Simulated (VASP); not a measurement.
LiCl, 16 atoms in the cell. The typed cell holds 16 atoms: a = 7.788 Å, b = 7.788 Å, c = 6.224 Å, α = 90.00°, β = 90.00°, γ = 120.00°. 

- Program: VASP 6.6.1
- Task: single point
- Functional: r2SCAN
- Potentials or basis: VASP PAW PBE potentials, release 64 (Li_sv, Cl)
- Cutoff: 520 eV
- k mesh: 3 × 3 × 2
- Occupations: fermi-dirac, width 0.026 eV
- Spin: no spin polarisation
- Dipole correction: no
- Further INCAR settings: LREAL = Auto; ALGO = Normal; EDIFF = 1e-06; NBANDS = 54

Potentials or basis: VASP PAW PBE potentials, release 64 (Li_sv, Cl).

Run with:

```console
$ cat potpaw_PBE.64/Li_sv/POTCAR potpaw_PBE.64/Cl/POTCAR > POTCAR
$ cp INCAR.step1 INCAR
$ mpirun -np 1 vasp_std > vasp.out
$ cp INCAR.step2 INCAR
$ mpirun -np 1 vasp_std > vasp.out
```

Hardware: 1 thread of Intel(R) Xeon(R) Platinum 8488C (Sapphire Rapids) (shared host).

Q: Estimate the wall time of this run.

A: Wall time 8.9 min on 1 thread of Intel(R) Xeon(R) Platinum 8488C (Sapphire Rapids), on a shared host, peak memory 0.5 GiB. Counts: k points 10.
